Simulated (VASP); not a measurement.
# Ba in VASP: single point with PBE

Aim: the single point of Ba with PBE.

All numbers are computed with VASP 6.6.1; they aren't measurements. Logs are shortened: lines on timing, memory, paths and dates and some standing lists are left out, and cuts for length are marked.

## Step 1: The cell of the first run

The cell holds a sheet with vacuum, 1 atom: a = 4.123 Å, b = 4.103 Å, c = 23.800 Å, α = 90.00°, β = 90.00°, γ = 90.00°.

The cell was generated, and may not be a known phase.

## Step 2: Single point, PBE

INCAR reads:

```
  ALGO = Normal
  DIPOL = 0.5 0.5 0.294
  EDIFF = 1E-6
  ENCUT = 400
  GGA = PE
  GGA_COMPAT = False
  IDIPOL = 3
  ISIF = 2
  ISMEAR = 0
  LASPH = True
  LCHARG = True
  LDIPOL = True
  LELF = True
  LREAL = False
  LVACPOTAV = True
  LVHAR = True
  LWAVE = False
  NBANDS = 11
  NELM = 120
  NELMDL = -8
  PREC = Accurate
  SIGMA = 0.1
```

KPOINTS reads:

```
k-points
0
Gamma
  6 4 1
```

POSCAR reads:

```
Ba
1.0
    4.1230096633      0.0000000000      0.0000000000
    0.0000000000      4.1028585111      0.0000000000
    0.0000000000      0.0000000000     23.8000000000
Ba
1
Direct
    0.0000000000      0.0000000000      0.2941176471
```

Potentials or basis: VASP PAW PBE potentials, release 64 (Ba_sv).

Run with:

```
> cat potpaw_PBE.64/Ba_sv/POTCAR > POTCAR
> mpirun -np 1 vasp_std > vasp.out
```

OUTCAR:

```text
EDIFF = 1E-6
   ENCUT = 400
   GGA = PE
   ISIF = 2
   ISMEAR = 0
   LASPH = True
   LREAL = False
   NELM = 120
   NELMDL = -8
   PREC = Accurate

 ion  position               nearest neighbor table
   1  0.000  0.000  0.294-

  LATTYP: Found a simple orthorhombic cell.
 ALAT       =     4.1028585111
 B/A-ratio  =     1.0049114909
 C/A-ratio  =     5.8008337201

  Lattice vectors:

 A1 = (   0.0000000000,  -4.1028585111,   0.0000000000)
 A2 = (   4.1230096633,   0.0000000000,   0.0000000000)
 A3 = (   0.0000000000,   0.0000000000,  23.8000000000)

Analysis of symmetry for initial positions (statically):
=====================================================================
 Subroutine PRICEL returns:
 Original cell was already a primitive cell.

 Routine SETGRP: Setting up the symmetry group for a
 simple orthorhombic supercell.

 Subroutine GETGRP returns: Found  8 space group operations
 (whereof  4 operations were pure point group operations)
 out of a pool of  8 trial point group operations.

The static configuration has the point symmetry C_2v.
 The point group associated with its full space group is D_2h.

Analysis of symmetry for dynamics (positions and initial velocities):
=====================================================================
 Subroutine PRICEL returns:
 Original cell was already a primitive cell.

 Routine SETGRP: Setting up the symmetry group for a
 simple orthorhombic supercell.

 Subroutine GETGRP returns: Found  8 space group operations
 (whereof  4 operations were pure point group operations)
 out of a pool of  8 trial point group operations.

The dynamic configuration has the point symmetry C_2v.
 The point group associated with its full space group is D_2h.

 Subroutine INISYM returns: Found  8 space group operations
 (whereof  4 operations are pure point group operations),
 and found     1 'primitive' translations

----------------------------------------------------------------------------------------

                                     Primitive cell

  volume of cell :     402.6038

  direct lattice vectors                    reciprocal lattice vectors
     4.123009663  0.000000000  0.000000000     0.242541270  0.000000000  0.000000000
     0.000000000  4.102858511  0.000000000     0.000000000  0.243732509  0.000000000
     0.000000000  0.000000000 23.800000000     0.000000000  0.000000000  0.042016807

  length of vectors
     4.123009663  4.102858511 23.800000000     0.242541270  0.243732509  0.042016807

  position of ions in fractional coordinates (direct lattice)
     0.000000000  0.000000000  0.294117647

  ion indices of the primitive-cell ions
   primitive index   ion index
                 1           1

----------------------------------------------------------------------------------------

 KPOINTS: k-points

Automatic generation of k-mesh.
 Grid dimensions read from file:
 generate k-points for:    6    4    1

 Generating k-lattice:

  Cartesian coordinates                     Fractional coordinates (reciprocal lattice)
     0.040423545  0.000000000  0.000000000     0.166666667  0.000000000  0.000000000
     0.000000000  0.060933127  0.000000000     0.000000000  0.250000000  0.000000000
     0.000000000  0.000000000  0.042016807     0.000000000  0.000000000  1.000000000

  Length of vectors
     0.040423545  0.060933127  0.042016807

  Shift w.r.t. Gamma in fractional coordinates (k-lattice)
     0.000000000  0.000000000  0.000000000

 Subroutine IBZKPT returns following result:
 ===========================================

 Found     12 irreducible k-points:

 Following reciprocal coordinates:
            Coordinates               Weight
  0.000000  0.000000  0.000000      1.000000
  0.166667  0.000000  0.000000      2.000000
  0.333333  0.000000  0.000000      2.000000
  0.500000  0.000000  0.000000      1.000000
  0.000000  0.250000  0.000000      2.000000
  0.166667  0.250000  0.000000      4.000000
  0.333333  0.250000  0.000000      4.000000
  0.500000  0.250000  0.000000      2.000000
  0.000000  0.500000  0.000000      1.000000
  0.166667  0.500000  0.000000      2.000000
  0.333333  0.500000  0.000000      2.000000
  0.500000  0.500000  0.000000      1.000000
   k-points           NKPTS =     12   k-points in BZ     NKDIM =     12   number of bands    NBANDS=     11
   number of dos      NEDOS =    301   number of ions     NIONS =      1
   total plane-waves  NPLWV = 125440
   dimension x,y,z NGX =    28 NGY =   28 NGZ =  160
   dimension x,y,z NGXF=    56 NGYF=   56 NGZF=  320
   ions per type =               1
   NGX,Y,Z   is equivalent  to a cutoff of  11.29, 11.35, 11.18 a.u.
   NGXF,Y,Z  is equivalent  to a cutoff of  22.58, 22.69, 22.35 a.u.
 SYSTEM =  unknown system
   PREC   = accura    normal or accurate (medium, high low for compatibility)
   ISTART =      0    job   : 0-new  1-cont  2-samecut
   ICHARG =      2    charge: 1-file 2-atom 10-const
   ISPIN  =      1    spin polarized calculation?
   LNONCOLLINEAR =      F non collinear calculations
   LSORBIT =      F    spin-orbit coupling
   LASPH  =      T    aspherical Exc in radial PAW
   ENCUT  =  400.0 eV  29.40 Ry    5.42 a.u.   6.72  6.69 38.81*2*pi/ulx,y,z
   NELM   =    120;   NELMIN=  2; NELMDL= -8     # of ELM steps
   EDIFF  = 0.1E-05   stopping-criterion for ELM
   LREAL  =      F    real-space projection
   EDIFFG = 0.1E-04   stopping-criterion for IOM
   NSW    =      0    number of steps for IOM
   IBRION =     -1    ionic relax: 0-MD 1-quasi-New 2-CG
   NFREE  =      0    steps in history (QN), initial steepest desc. (CG)
   ISIF   =      2    stress and relaxation
   ISYM   =      2    0-nonsym 1-usesym 2-fastsym
   POTIM  = 0.5000    time-step for ionic-motion
   TEBEG  =    0.0;   TEEND  =   0.0 temperature during run
   PSTRESS=    0.0 pullay stress
   NELECT =      10.0000    total number of electrons
   NUPDOWN=      -1.0000    fix difference up-down
   EMIN   =  10.00;   EMAX   =-10.00  energy-range for DOS
   EFERMI =   0.00;   METHOD = LEGACY
   ISMEAR =     0;   SIGMA  =   0.10  broadening in eV -4-tet -1-fermi 0-gaus
   EFERMI_NEDOS =   21; number of points for ismear=-14 and -15
   IALGO  =     38    algorithm
   IMIX   =      4    mixing-type and parameters
     AMIX     =   0.40;   BMIX     =  1.00
     AMIX_MAG =   1.60;   BMIX_MAG =  1.00
  volume/ion in A,a.u.               =     402.60      2716.90
  Fermi-wavevector in a.u.,A,eV,Ry     =   0.477656  0.902640  3.104245  0.228156
  Thomas-Fermi vector in A             =   1.473709
   LORBIT       =      0    0 simple, 1 ext, 2 COOP (PROOUT), +10 PAW based schemes
   GGA     = PE    functional components
   LHFCALC =     F    Hartree Fock is set to
   AEXX    =    0.0000 exact exchange contribution
   IVDW    =     0    specifies the selected vdW correction
   LEPSILON=     F    determine dielectric tensor
   LRPA    =     F    only Hartree local field effects (RPA)
 non-spin polarized calculation
 Gauss-broadening in eV      SIGMA  =   0.10
  energy-cutoff  :      400.00
  volume of cell :      402.60
 maximum number of plane-waves:      7347
 NGX is ok and might be reduce to    28

 dipolmoment           0.000000      0.000000     -0.000000 electrons x Angstroem

 number of electron      10.0000000 magnetization

 dipolmoment           0.000000      0.000000      0.000000 electrons x Angstroem

 Free energy of the ion-electron system (eV)
  ---------------------------------------------------
  ext. energy  EPLUGINS =         0.00000000
  ---------------------------------------------------
  free energy    TOTEN  =        -1.02847990 eV

  energy without entropy =       -1.01574408  energy(sigma->0) =       -1.02211199

 E-fermi :  -1.6130     XC(G=0):  -1.8013

 val. band max:       -1.6596804682   @ k =   0.5000   0.2500   0.0000
 cond. band min:      -1.5607185631   @ k =   0.0000   0.0000   0.0000
 fundamental gap:      0.0989619051
 Fermi energy:        -1.6129554370

 k-point     1 :       0.0000    0.0000    0.0000
  band No.  band energies     occupation
      1     -31.2517      2.00000
      2     -16.5810      2.00000
      3     -16.1022      2.00000
      4     -16.0816      2.00000
      5      -3.6924      2.00000
      6      -1.5607      0.46006
      7      -1.3127      0.00002
      8      -1.2723      0.00000
      9       0.6031      0.00000
     10       0.8219      0.00000
     11       1.1827      0.00000

 k-point     2 :       0.1667    0.0000    0.0000
  band No.  band energies     occupation
      1     -31.2431      2.00000
      2     -16.5675      2.00000
      3     -16.2283      2.00000
      4     -16.0709      2.00000
      5      -3.3184      2.00000
      6      -1.3224      0.00004
      7      -1.3115      0.00002
      8      -1.0053      0.00000
      9       0.5937      0.00000
     10       0.8330      0.00000
     11       1.2790      0.00000

 k-point     3 :       0.3333    0.0000    0.0000
  band No.  band energies     occupation
      1     -31.2258      2.00000
      2     -16.5403      2.00000
      3     -16.4674      2.00000
      4     -16.0492      2.00000
      5      -2.4923      2.00000
      6      -1.5287      0.23357
      7      -0.9198      0.00000
      8      -0.3378      0.00000
      9       0.5905      0.00000
     10       1.0730      0.00000
     11       1.5386      0.00000
[... 99 lines left out ...]
 k-point    11 :       0.3333    0.5000    0.0000
  band No.  band energies     occupation
      1     -31.1898      2.00000
      2     -16.5315      2.00000
      3     -16.4862      2.00000
      4     -16.4046      2.00000
      5      -2.0158      2.00000
      6      -1.1283      0.00000
      7      -0.5232      0.00000
      8      -0.0907      0.00000
      9       0.7359      0.00000
     10       1.4252      0.00000
     11       2.6473      0.00000

 k-point    12 :       0.5000    0.5000    0.0000
  band No.  band energies     occupation
      1     -31.1813      2.00000
      2     -16.5151      2.00000
      3     -16.5135      2.00000
      4     -16.4735      2.00000
      5      -2.3249      2.00000
      6      -0.8572      0.00000
      7      -0.8359      0.00000
      8       0.3448      0.00000
      9       1.7688      0.00000
     10       1.7828      0.00000
     11       2.5043      0.00000

------------------------ aborting loop because EDIFF is reached ----------------------------------------

  FORCE on cell =-STRESS in cart. coord.  units (eV):
  Direction    XX          YY          ZZ          XY          YZ          ZX
  --------------------------------------------------------------------------------------
  -------------------------------------------------------------------------------------
  Total        0.1307494     -0.0319873     -0.0044824      0.0000000      0.0000000      0.0000000
  in kB        0.5203222     -0.1272945     -0.0178381      0.0000000      0.0000000      0.0000000
  external PRESSURE =       0.1250632 kB  Pullay stress =       0.0000000 kB

 VOLUME and BASIS-vectors are now :
 -----------------------------------------------------------------------------
  energy-cutoff  :      400.00
  volume of cell :      402.60
      direct lattice vectors                 reciprocal lattice vectors
     4.123009663  0.000000000  0.000000000     0.242541270  0.000000000  0.000000000
     0.000000000  4.102858511  0.000000000     0.000000000  0.243732509  0.000000000
     0.000000000  0.000000000 23.800000000     0.000000000  0.000000000  0.042016807

 POSITION                                       TOTAL-FORCE (eV/Angst)
 -----------------------------------------------------------------------------------
      0.00000      0.00000      7.00000         0.000000      0.000000      0.000000
 -----------------------------------------------------------------------------------
    total drift:                               -0.000000     -0.000000      0.000012

  FREE ENERGIE OF THE ION-ELECTRON SYSTEM (eV)
  ---------------------------------------------------
  free  energy   TOTEN  =        -1.0284799022 eV

  energy  without entropy=       -1.0157440836  energy(sigma->0) =       -1.02211199

 vacuum level on the upper side and lower side of the slab         0.747         0.747
```

Wall time 68 s (1 thread of Intel Xeon (Emerald Rapids), shared host); peak memory 0.33 GiB.

What came out:

| Quantity | Value |
| --- | --- |
| Free energy | -1.0285 eV |
| Band gap on the k mesh | zero (bands 5 and 6 overlap by 0.16 eV) |

Caveat: the k points lie up to 0.38 Å⁻¹ apart; spin-orbit coupling is left out, which moves the levels of the heavy elements.

The gap in the log of VASP goes by the Fermi energy; the results here count the filled bands.